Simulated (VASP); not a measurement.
# WSe2 (w_h.pb) in VASP: single point with PBEsol+D3(BJ)

Aim: the single point of WSe2 (w_h.pb) with PBEsol+D3(BJ).

Everything below comes from runs of VASP 6.6.1. Logs are shortened: lines on timing, memory, paths and dates and some standing lists are left out, and cuts for length are marked.

### 1 The cell of the first run

The cell holds a slab with vacuum, 3 atoms: a = 3.126 Å, b = 3.126 Å, c = 25.190 Å, α = 90.00°, β = 90.00°, γ = 120.00°.

### 2 Single point, PBEsol+D3(BJ)

The input, INCAR:

```
SYSTEM = WSe2
PREC = Accurate
ENCUT = 400
EDIFF = 1E-6
ISMEAR = 0
SIGMA = 0.04
LREAL = .False.
LASPH = .True.
NELM = 120
ALGO = Normal
ISIF = 2
LWAVE = .False.
LCHARG = .False.
LDIPOL = .True.
IDIPOL = 3
DIPOL = 0.5 0.5 0.648
GGA = PS
IVDW = 12
NBANDS = 20
GGA_COMPAT = .False.
NELMDL = -8
```

The input, KPOINTS:

```
regular mesh
0
Gamma
  12 12 1
  0 0 0
```

The input, POSCAR:

```
WSe2
1.0
    3.1257825883      0.0000000000      0.0000000000
   -1.5628912942      2.7070071282      0.0000000000
    0.0000000000      0.0000000000     25.1902564754
Se W
2 1
Direct
    0.6666666667      0.3333333333      0.5785228117
    0.6666666667      0.3333333333      0.7165957133
    0.0000000000      1.0000000000      0.6481796727
```

Potentials or basis: VASP PAW PBE potentials, release 64 (Se, W_sv).

On the command line:

```sh
$ cat potpaw_PBE.64/Se/POTCAR potpaw_PBE.64/W_sv/POTCAR > POTCAR
$ mpirun -np 1 vasp_std > vasp.out
```

OUTCAR:

```text
SYSTEM = WSe2
   PREC = Accurate
   ENCUT = 400
   EDIFF = 1E-6
   ISMEAR = 0
   LREAL = .False.
   LASPH = .True.
   NELM = 120
   ISIF = 2
   GGA = PS
   IVDW = 12
   NELMDL = -8
 IVDW          = 12

 ion  position               nearest neighbor table
   1  0.667  0.333  0.579-   3 2.52   3 2.52   3 2.52
   2  0.667  0.333  0.717-   3 2.50   3 2.50   3 2.50
   3  0.000  0.000  0.648-   2 2.50   2 2.50   2 2.50   1 2.52   1 2.52   1 2.52

  LATTYP: Found a hexagonal cell.
 ALAT       =     3.1257825883
 C/A-ratio  =     8.0588639049

  Lattice vectors:

 A1 = (   3.1257825883,   0.0000000000,   0.0000000000)
 A2 = (  -1.5628912942,   2.7070071282,   0.0000000000)
 A3 = (   0.0000000000,   0.0000000000,  25.1902564754)

Analysis of symmetry for initial positions (statically):
=====================================================================
 Subroutine PRICEL returns:
 Original cell was already a primitive cell.

 Routine SETGRP: Setting up the symmetry group for a
 hexagonal supercell.

 Subroutine GETGRP returns: Found  6 space group operations
 (whereof  6 operations were pure point group operations)
 out of a pool of 24 trial point group operations.

The static configuration has the point symmetry C_3v.

Analysis of symmetry for dynamics (positions and initial velocities):
=====================================================================
 Subroutine PRICEL returns:
 Original cell was already a primitive cell.

 Routine SETGRP: Setting up the symmetry group for a
 hexagonal supercell.

 Subroutine GETGRP returns: Found  6 space group operations
 (whereof  6 operations were pure point group operations)
 out of a pool of 24 trial point group operations.

The dynamic configuration has the point symmetry C_3v.

 Subroutine INISYM returns: Found  6 space group operations
 (whereof  6 operations are pure point group operations),
 and found     1 'primitive' translations

----------------------------------------------------------------------------------------

                                     Primitive cell

  volume of cell :     213.1478

  direct lattice vectors                    reciprocal lattice vectors
     3.125782588  0.000000000  0.000000000     0.319919883  0.184705831  0.000000000
    -1.562891294  2.707007128  0.000000000     0.000000000  0.369411661  0.000000000
     0.000000000  0.000000000 25.190256475     0.000000000  0.000000000  0.039697889

  length of vectors
[... 82 lines left out ...]
   IBRION =     -1    ionic relax: 0-MD 1-quasi-New 2-CG
   NFREE  =      0    steps in history (QN), initial steepest desc. (CG)
   ISIF   =      2    stress and relaxation
   ISYM   =      2    0-nonsym 1-usesym 2-fastsym
   POTIM  = 0.5000    time-step for ionic-motion
   TEBEG  =    0.0;   TEEND  =   0.0 temperature during run
   PSTRESS=    0.0 pullay stress
   NELECT =      26.0000    total number of electrons
   NUPDOWN=      -1.0000    fix difference up-down
   EMIN   =  10.00;   EMAX   =-10.00  energy-range for DOS
   EFERMI =   0.00;   METHOD = LEGACY
   ISMEAR =     0;   SIGMA  =   0.04  broadening in eV -4-tet -1-fermi 0-gaus
   EFERMI_NEDOS =   21; number of points for ismear=-14 and -15
   IALGO  =     38    algorithm
   IMIX   =      4    mixing-type and parameters
     AMIX     =   0.40;   BMIX     =  1.00
     AMIX_MAG =   1.60;   BMIX_MAG =  1.00
  volume/ion in A,a.u.               =      71.05       479.46
  Fermi-wavevector in a.u.,A,eV,Ry     =   0.811906  1.534280  8.968841  0.659191
  Thomas-Fermi vector in A             =   1.921351
   LORBIT       =      0    0 simple, 1 ext, 2 COOP (PROOUT), +10 PAW based schemes
   GGA     = PS    functional components
   LHFCALC =     F    Hartree Fock is set to
   AEXX    =    0.0000 exact exchange contribution
   IVDW    =    12    specifies the selected vdW correction
   LEPSILON=     F    determine dielectric tensor
   LRPA    =     F    only Hartree local field effects (RPA)
 non-spin polarized calculation
 Gauss-broadening in eV      SIGMA  =   0.04
  energy-cutoff  :      400.00
  volume of cell :      213.15
 maximum number of plane-waves:      3897
   NGX = 11   NGY = 11   NGZ = 83

 dipolmoment           0.000000      0.000000     -0.000409 electrons x Angstroem

 number of electron      26.0000001 magnetization

 dipolmoment           0.000000      0.000000      0.001201 electrons x Angstroem

 Free energy of the ion-electron system (eV)
  ---------------------------------------------------
  ext. energy  EPLUGINS =         0.00000000
  ---------------------------------------------------
  free energy    TOTEN  =       -23.03304570 eV

  energy without entropy =      -23.03304570  energy(sigma->0) =      -23.03304570

 E-fermi :  -1.7005     XC(G=0):  -3.3854

 val. band max:       -1.9074699834   @ k =   0.3333   0.3333   0.0000
 cond. band min:      -0.5152264264   @ k =   0.1667   0.1667   0.0000
 fundamental gap:      1.3922435570
 Fermi energy:        -1.7005185743

 k-point     1 :       0.0000    0.0000    0.0000
  band No.  band energies     occupation
      1     -75.6625      2.00000
      2     -40.0387      2.00000
      3     -39.7110      2.00000
      4     -39.7110      2.00000
      5     -17.2240      2.00000
      6     -16.0141      2.00000
[... 426 lines left out ...]
     19       5.1528      0.00000
     20       6.8000      0.00000

------------------------ aborting loop because EDIFF is reached ----------------------------------------

 vacuum level on the upper side and lower side of the slab       (xc-potential included)         0.004        -0.021

 Edisp (eV)   -0.93536

 E8    (eV) :    -0.6523

  FORCE on cell =-STRESS in cart. coord.  units (eV):
  Direction    XX          YY          ZZ          XY          YZ          ZX
  --------------------------------------------------------------------------------------
  -------------------------------------------------------------------------------------
  Total       3.32200     3.32200    -0.56627    -0.00000     0.00000    -0.00000
  in kB      24.97063    24.97063    -4.25648    -0.00000     0.00000    -0.00000
  external pressure =       15.23 kB  Pullay stress =        0.00 kB

 VOLUME and BASIS-vectors are now :
 -----------------------------------------------------------------------------
  energy-cutoff  :      400.00
  volume of cell :      213.15
      direct lattice vectors                 reciprocal lattice vectors
     3.125782588  0.000000000  0.000000000     0.319919883  0.184705831  0.000000000
    -1.562891294  2.707007128  0.000000000     0.000000000  0.369411661  0.000000000
     0.000000000  0.000000000 25.190256475     0.000000000  0.000000000  0.039697889

 POSITION                                       TOTAL-FORCE (eV/Angst)
 -----------------------------------------------------------------------------------
      1.56289      0.90234     14.57314        -0.000000     -0.000000      0.395179
      1.56289      0.90234     18.05123         0.000000      0.000000      0.091874
      0.00000      0.00000     16.32781         0.000000     -0.000000     -0.487052
 -----------------------------------------------------------------------------------
    total drift:                               -0.000001      0.000000     -0.000530

  FREE ENERGIE OF THE ION-ELECTRON SYSTEM (eV)
  ---------------------------------------------------
  free  energy   TOTEN  =       -23.9684068569 eV

  energy  without entropy=      -23.9684068569  energy(sigma->0) =      -23.96840686

 vacuum level on the upper side and lower side of the slab         3.086         3.060
```

Run time: 2.7 min. Hardware: 1 thread of Intel Xeon 8259CL, shared host; peak memory 0.26 GiB.

What came out:

```
Free energy                : -23.9684 eV
Largest force              : 0.487 eV/Å
Band gap on the k mesh     : 1.39 eV, indirect (least direct gap 2.05 eV)
Dispersion energy per atom : -0.312 eV
```

Forces on the atoms (eV/Å):
```
Se   0.000  0.000  0.395
Se   0.000  0.000  0.092
W    0.000  0.000 -0.487
```

Caveat: the PAW data sets were made with another functional, which shifts forces and pressure a little; spin-orbit coupling is left out, which moves the levels of the heavy elements.
